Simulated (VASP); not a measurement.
Write the native input for VASP 6.6.1 that does the following.

```
Task                   : single point
Functional             : LDA
Potentials or basis    : VASP PAW LDA potentials, release 64 (Ga_d, N)
Cutoff                 : 600 eV
k mesh                 : 10 × 10 × 10
Occupations            : gaussian, width 0.02 eV
Spin                   : no spin polarisation
Dipole correction      : no
Further INCAR settings : ALGO = Normal; EDIFF = 1e-06; NBANDS = 16
```

The structure of GaN lies in POSCAR:

```
GaN
1.0
    0.0000000000      2.2276018800      2.2276018800
    2.2276018800      0.0000000000      2.2276018800
    2.2276018800      2.2276018800      0.0000000000
Ga N
1 1
Direct
    0.0000000000      0.0000000000      0.0000000000
    0.2500000000      0.2500000000      0.2500000000
```

One way to write it, as run:

INCAR

```
  PREC = Accurate
  ENCUT = 600
  EDIFF = 1E-6
  ISMEAR = 0
  SIGMA = 0.02
  LREAL = False
  LASPH = True
  NELM = 120
  ALGO = Normal
  ISIF = 2
  LWAVE = False
  LCHARG = False
  GGA = CA
  NBANDS = 16
  GGA_COMPAT = False
```

KPOINTS

```
regular mesh
0
Gamma
  10 10 10
```

Potentials or basis: VASP PAW LDA potentials, release 64 (Ga_d, N).

Command:

```console
$ cat potpaw_LDA.64/Ga_d/POTCAR potpaw_LDA.64/N/POTCAR > POTCAR
$ mpirun -np 1 vasp_std > vasp.out
```

Results of the run:

| Quantity | Value |
| --- | --- |
| Pressure | 1.0 GPa |
| Band gap on the k mesh | 1.97 eV |

Wall time 16 s on 1 thread of Intel Xeon 8481C (shared host), peak memory 0.15 GiB.
